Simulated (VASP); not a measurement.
# GaN (F-43m) in VASP: single point with LDA

Aim: the single point of GaN with LDA.

All numbers are computed with VASP 6.6.1; they aren't measurements. Logs are shortened: lines on timing, memory, paths and dates and some standing lists are left out, and cuts for length are marked.

## (1) The cell of the first run

Symmetry: F-43m, No. 216, cubic system. The conventional cell has a = 4.455 Å, b = 4.455 Å, c = 4.455 Å, α = 90.00°, β = 90.00°, γ = 90.00°. Ga (site symmetry -43m) has 4 N at 1.93 Å within 2.6 Å. Within 2.6 Å of N (site symmetry -43m) lie 4 Ga at 1.93 Å.

## (2) Single point, LDA

INCAR reads:

```
  ALGO = Normal
  EDIFF = 1E-6
  ENCUT = 600
  GGA = CA
  GGA_COMPAT = F
  ISIF = 2
  ISMEAR = 0
  LASPH = T
  LCHARG = T
  LELF = T
  LREAL = F
  LVHAR = T
  LWAVE = F
  NBANDS = 16
  NELM = 120
  PREC = Accurate
  SIGMA = 0.02
```

KPOINTS reads:

```
k-points
0
Gamma
  10 10 10
```

POSCAR reads:

```
GaN
1.0
    0.0000000000      2.2277085062      2.2277085062
    2.2277085062      0.0000000000      2.2277085062
    2.2277085062      2.2277085062      0.0000000000
Ga N
1 1
Direct
    0.0000000000      0.0000000000      0.0000000000
    0.7500000000      0.7500000000      0.7500000000
```

Potentials or basis: VASP PAW LDA potentials, release 64 (Ga_d, N).

Launch:

```sh
> cat potpaw_LDA.64/Ga_d/POTCAR potpaw_LDA.64/N/POTCAR > POTCAR
> mpirun -np 1 vasp_std > vasp.out
```

OUTCAR:

```text
EDIFF = 1E-6
   ENCUT = 600
   GGA = CA
   ISIF = 2
   ISMEAR = 0
   LASPH = T
   LREAL = F
   NELM = 120
   PREC = Accurate

 ion  position               nearest neighbor table
   1  0.000  0.000  0.000-   2 1.93   2 1.93   2 1.93   2 1.93
   2  0.750  0.750  0.750-   1 1.93   1 1.93   1 1.93   1 1.93

  LATTYP: Found a face centered cubic cell.
 ALAT       =     4.4554170124

  Lattice vectors:

 A1 = (   0.0000000000,   2.2277085062,   2.2277085062)
 A2 = (   2.2277085062,   0.0000000000,   2.2277085062)
 A3 = (   2.2277085062,   2.2277085062,   0.0000000000)

Analysis of symmetry for initial positions (statically):
=====================================================================
 Subroutine PRICEL returns:
 Original cell was already a primitive cell.

 Routine SETGRP: Setting up the symmetry group for a
 face centered cubic supercell.

 Subroutine GETGRP returns: Found 24 space group operations
 (whereof 24 operations were pure point group operations)
 out of a pool of 48 trial point group operations.

The static configuration has the point symmetry T_d .

Analysis of symmetry for dynamics (positions and initial velocities):
=====================================================================
 Subroutine PRICEL returns:
 Original cell was already a primitive cell.

 Routine SETGRP: Setting up the symmetry group for a
 face centered cubic supercell.

 Subroutine GETGRP returns: Found 24 space group operations
 (whereof 24 operations were pure point group operations)
 out of a pool of 48 trial point group operations.

The dynamic configuration has the point symmetry T_d .

 Subroutine INISYM returns: Found 24 space group operations
 (whereof 24 operations are pure point group operations),
 and found     1 'primitive' translations

----------------------------------------------------------------------------------------

                                     Primitive cell

  volume of cell :      22.1108

  direct lattice vectors                    reciprocal lattice vectors
     0.000000000  2.227708506  2.227708506    -0.224445882  0.224445882  0.224445882
     2.227708506  0.000000000  2.227708506     0.224445882 -0.224445882  0.224445882
     2.227708506  2.227708506  0.000000000     0.224445882  0.224445882 -0.224445882

  length of vectors
     3.150455582  3.150455582  3.150455582     0.388751671  0.388751671  0.388751671

  position of ions in fractional coordinates (direct lattice)
     0.000000000  0.000000000  0.000000000
     0.750000000  0.750000000  0.750000000

  ion indices of the primitive-cell ions
   primitive index   ion index
                 1           1
                 2           2

----------------------------------------------------------------------------------------

 KPOINTS: k-points

Automatic generation of k-mesh.
 Grid dimensions read from file:
 generate k-points for:   10   10   10

 Generating k-lattice:

  Cartesian coordinates                     Fractional coordinates (reciprocal lattice)
    -0.022444588  0.022444588  0.022444588     0.100000000  0.000000000  0.000000000
     0.022444588 -0.022444588  0.022444588     0.000000000  0.100000000  0.000000000
     0.022444588  0.022444588 -0.022444588     0.000000000  0.000000000  0.100000000

  Length of vectors
     0.038875167  0.038875167  0.038875167

  Shift w.r.t. Gamma in fractional coordinates (k-lattice)
     0.000000000  0.000000000  0.000000000

 Subroutine IBZKPT returns following result:
 ===========================================

 Found     47 irreducible k-points:

 Following reciprocal coordinates:
            Coordinates               Weight
  0.000000  0.000000  0.000000      1.000000
  0.100000  0.000000  0.000000      8.000000
  0.200000  0.000000  0.000000      8.000000
  0.300000  0.000000  0.000000      8.000000
  0.400000  0.000000  0.000000      8.000000
  0.500000  0.000000  0.000000      4.000000
[... 16 lines left out ...]
  0.300000  0.300000  0.000000      6.000000
  0.400000  0.300000  0.000000     24.000000
 [... further k-points ...]
   k-points           NKPTS =     47   k-points in BZ     NKDIM =     47   number of bands    NBANDS=     16
   number of dos      NEDOS =    301   number of ions     NIONS =      2
   total plane-waves  NPLWV =  21952
   dimension x,y,z NGX =    28 NGY =   28 NGZ =   28
   dimension x,y,z NGXF=    56 NGYF=   56 NGZF=   56
   ions per type =               1   1
   NGX,Y,Z   is equivalent  to a cutoff of  14.78, 14.78, 14.78 a.u.
   NGXF,Y,Z  is equivalent  to a cutoff of  29.55, 29.55, 29.55 a.u.
 SYSTEM =  unknown system
   PREC   = accura    normal or accurate (medium, high low for compatibility)
   ISTART =      0    job   : 0-new  1-cont  2-samecut
   ICHARG =      2    charge: 1-file 2-atom 10-const
   ISPIN  =      1    spin polarized calculation?
   LNONCOLLINEAR =      F non collinear calculations
   LSORBIT =      F    spin-orbit coupling
   LASPH  =      T    aspherical Exc in radial PAW
   ENCUT  =  600.0 eV  44.10 Ry    6.64 a.u.   6.29  6.29  6.29*2*pi/ulx,y,z
   NELM   =    120;   NELMIN=  2; NELMDL= -5     # of ELM steps
   EDIFF  = 0.1E-05   stopping-criterion for ELM
   LREAL  =      F    real-space projection
   EDIFFG = 0.1E-04   stopping-criterion for IOM
   NSW    =      0    number of steps for IOM
   IBRION =     -1    ionic relax: 0-MD 1-quasi-New 2-CG
   NFREE  =      0    steps in history (QN), initial steepest desc. (CG)
   ISIF   =      2    stress and relaxation
   ISYM   =      2    0-nonsym 1-usesym 2-fastsym
   POTIM  = 0.5000    time-step for ionic-motion
   TEBEG  =    0.0;   TEEND  =   0.0 temperature during run
   PSTRESS=    0.0 pullay stress
   NELECT =      18.0000    total number of electrons
   NUPDOWN=      -1.0000    fix difference up-down
   EMIN   =  10.00;   EMAX   =-10.00  energy-range for DOS
   EFERMI =   0.00;   METHOD = LEGACY
   ISMEAR =     0;   SIGMA  =   0.02  broadening in eV -4-tet -1-fermi 0-gaus
   EFERMI_NEDOS =   21; number of points for ismear=-14 and -15
   IALGO  =     38    algorithm
   IMIX   =      4    mixing-type and parameters
     AMIX     =   0.40;   BMIX     =  1.00
     AMIX_MAG =   1.60;   BMIX_MAG =  1.00
  volume/ion in A,a.u.               =      11.06        74.61
  Fermi-wavevector in a.u.,A,eV,Ry     =   1.528612  2.888658 31.792122  2.336655
  Thomas-Fermi vector in A             =   2.636347
   LORBIT       =      0    0 simple, 1 ext, 2 COOP (PROOUT), +10 PAW based schemes
   GGA     = CA    functional components
   LHFCALC =     F    Hartree Fock is set to
   AEXX    =    0.0000 exact exchange contribution
   IVDW    =     0    specifies the selected vdW correction
   LEPSILON=     F    determine dielectric tensor
   LRPA    =     F    only Hartree local field effects (RPA)
 non-spin polarized calculation
 Gauss-broadening in eV      SIGMA  =   0.02
  energy-cutoff  :      600.00
  volume of cell :       22.11
 maximum number of plane-waves:       754
 NGX is ok and might be reduce to    28

 number of electron      18.0000001 magnetization

 Free energy of the ion-electron system (eV)
  ---------------------------------------------------
  ext. energy  EPLUGINS =         0.00000000
  ---------------------------------------------------
  free energy    TOTEN  =       -13.94410014 eV

  energy without entropy =      -13.94410014  energy(sigma->0) =      -13.94410014

 E-fermi :   5.6250     XC(G=0): -12.3037

 val. band max:        5.4189005867   @ k =   0.0000   0.0000   0.0000
 cond. band min:       7.3907941977   @ k =   0.0000   0.0000   0.0000
 fundamental gap:      1.9718936110
 Fermi energy:         5.6250092302

 k-point     1 :       0.0000    0.0000    0.0000
  band No.  band energies     occupation
      1     -10.6889      2.00000
      2      -8.1721      2.00000
      3      -8.1721      2.00000
      4      -8.1721      2.00000
      5      -7.8178      2.00000
      6      -7.8178      2.00000
[... 8 lines left out ...]
     15      24.3615      0.00000
     16      24.3615      0.00000

 k-point     2 :       0.1000    0.0000    0.0000
  band No.  band energies     occupation
      1     -10.5693      2.00000
      2      -8.1570      2.00000
      3      -8.1570      2.00000
      4      -8.1341      2.00000
      5      -7.8193      2.00000
      6      -7.8193      2.00000
[... 8 lines left out ...]
     15      23.0797      0.00000
     16      23.0797      0.00000

 k-point     3 :       0.2000    0.0000    0.0000
  band No.  band energies     occupation
      1     -10.2676      2.00000
      2      -8.1222      2.00000
      3      -8.1222      2.00000
      4      -7.9682      2.00000
      5      -7.8182      2.00000
      6      -7.8182      2.00000
[... 8 lines left out ...]
     15      22.3044      0.00000
     16      22.3044      0.00000

 k-point     4 :       0.3000    0.0000    0.0000
  band No.  band energies     occupation
      1      -9.9498      2.00000
      2      -8.0914      2.00000
      3      -8.0914      2.00000
      4      -7.8033      2.00000
      5      -7.8033      2.00000
      6      -7.5428      2.00000
[... 8 lines left out ...]
     15      22.8129      0.00000
     16      22.8129      0.00000
[... 324 lines left out ...]
 k-point    22 :      -0.2000    0.2000    0.0000
  band No.  band energies     occupation
      1      -9.8523      2.00000
      2      -8.0746      2.00000
      3      -8.0569      2.00000
      4      -7.8433      2.00000
      5      -7.8371      2.00000
      6      -7.3467      2.00000
[... 8 lines left out ...]
     15      22.9173      0.00000
     16      26.2096      0.00000

 k-point    23 :       0.3000    0.3000    0.0000
  band No.  band energies     occupation
      1      -9.7610      2.00000
      2      -8.0192      2.00000
      3      -7.9623      2.00000
      4      -7.9623      2.00000
      5      -7.7621      2.00000
      6      -7.3309      2.00000
[... 8 lines left out ...]
     15      27.7310      0.00000
     16      28.3182      0.00000

 k-point    24 :       0.4000    0.3000    0.0000
  band No.  band energies     occupation
      1      -9.6414      2.00000
      2      -8.0376      2.00000
      3      -7.9250      2.00000
      4      -7.9236      2.00000
      5      -7.7509      2.00000
      6      -6.8261      2.00000
[... 8 lines left out ...]
     15      28.1204      0.00000
     16      28.1542      0.00000

 [... further k-points ...]

------------------------ aborting loop because EDIFF is reached ----------------------------------------

  FORCE on cell =-STRESS in cart. coord.  units (eV):
  Direction    XX          YY          ZZ          XY          YZ          ZX
  --------------------------------------------------------------------------------------
  -------------------------------------------------------------------------------------
  Total        0.1399464      0.1399464      0.1399464     -0.0000000      0.0000000      0.0000000
  in kB       10.1406824     10.1406824     10.1406824     -0.0000000      0.0000000      0.0000000
  external PRESSURE =      10.1406824 kB  Pullay stress =       0.0000000 kB

 VOLUME and BASIS-vectors are now :
 -----------------------------------------------------------------------------
  energy-cutoff  :      600.00
  volume of cell :       22.11
      direct lattice vectors                 reciprocal lattice vectors
     0.000000000  2.227708506  2.227708506    -0.224445882  0.224445882  0.224445882
     2.227708506  0.000000000  2.227708506     0.224445882 -0.224445882  0.224445882
     2.227708506  2.227708506  0.000000000     0.224445882  0.224445882 -0.224445882

 POSITION                                       TOTAL-FORCE (eV/Angst)
 -----------------------------------------------------------------------------------
      0.00000      0.00000      0.00000         0.000000      0.000000      0.000000
      3.34156      3.34156      3.34156        -0.000000     -0.000000     -0.000000
 -----------------------------------------------------------------------------------
    total drift:                                0.000000      0.000000     -0.000000

  FREE ENERGIE OF THE ION-ELECTRON SYSTEM (eV)
  ---------------------------------------------------
  free  energy   TOTEN  =       -13.9441001395 eV

  energy  without entropy=      -13.9441001395  energy(sigma->0) =      -13.94410014
```

Run time: 20 s. Hardware: 1 thread of Intel Xeon 8481C, shared host; peak memory 0.15 GiB.

What came out:

* Free energy: -13.9441 eV
* Pressure: 1.0 GPa
* Band gap on the k mesh: 1.97 eV

Levels at points of the mesh, in eV from the valence-band top:
| k point | band 6 | band 7 | band 8 | band 9 | band 10 | band 11 | band 12 | band 13 |
| --- | --- | --- | --- | --- | --- | --- | --- | --- |
| (0.00, 0.00, 0.00) | -13.24 | 0.00 | 0.00 | 0.00 | 1.97 | 10.33 | 10.33 | 10.33 |
| (0.50, 0.00, 0.00) | -11.86 | -7.35 | -1.02 | -1.02 | 4.78 | 8.77 | 10.38 | 10.38 |
| (0.50, 0.50, 0.00) | -11.39 | -6.35 | -2.86 | -2.86 | 3.26 | 6.68 | 11.75 | 14.12 |
